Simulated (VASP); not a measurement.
Set up this calculation in VASP 6.6.1, as the native input.

```yaml
Task: density of states
Functional: PBE
Potentials_or_basis: VASP PAW PBE potentials, release 64 (Br)
Cutoff: 520 eV
k_mesh: 14 × 14 × 14
Occupations: fermi-dirac, width 0.05 eV
Spin: no spin polarisation
Dipole_correction: no
k_mesh_for_the_DOS: 21 × 21 × 21
Occupations_for_the_DOS: tetrahedron
Further_INCAR_settings: ALGO = Normal; EDIFF = 1e-06
```

The system is Br.

```
Br
1.0
     0.00000    3.50155    3.50155
     3.50155    0.00000    3.50155
     3.50155    3.50155    0.00000
Br
2
Direct
  0.00000 0.00000 0.00000
  0.25000 0.25000 0.25000
```

The input as run:

POSCAR

```
Br
1.0
    0.0000000000      3.5015491673      3.5015491673
    3.5015491673      0.0000000000      3.5015491673
    3.5015491673      3.5015491673      0.0000000000
Br
2
Direct
    0.0000000000      0.0000000000      0.0000000000
    0.2500000000      0.2500000000      0.2500000000
```

INCAR.step1

```
PREC = Accurate
ENCUT = 520
EDIFF = 1E-6
ISMEAR = -1
SIGMA = 0.05
LREAL = False
LASPH = True
NELM = 100
ALGO = Normal
ISIF = 2
LWAVE = False
LCHARG = True
GGA = PE
NBANDS = 14
```

KPOINTS.step1

```
Automatic mesh
0
Gamma
  14 14 14
```

INCAR.step2

```
PREC = Accurate
ENCUT = 520
EDIFF = 1E-6
ISMEAR = -5
SIGMA = 0.05
LREAL = False
LASPH = True
NELM = 100
ALGO = Normal
ISIF = 2
LWAVE = False
LCHARG = False
GGA = PE
LORBIT = 11
NEDOS = 1001
ICHARG = 11
```

KPOINTS.step2

```
Automatic mesh
0
Gamma
  21 21 21
```

Potentials or basis: VASP PAW PBE potentials, release 64 (Br).

Run with:

```sh
$ cat potpaw_PBE.64/Br/POTCAR > POTCAR
$ cp INCAR.step1 INCAR
$ cp KPOINTS.step1 KPOINTS
$ mpirun -np 1 vasp_std > vasp.out
$ cp INCAR.step2 INCAR
$ cp KPOINTS.step2 KPOINTS
$ mpirun -np 1 vasp_std > vasp.out
```

It gave:

- Valence electrons inside the program's atomic spheres: Br 4.68

Wall time 100 s on 1 thread of Intel(R) Xeon(R) Platinum 8559C (Emerald Rapids), with other jobs on the host, peak memory 0.39 GiB.
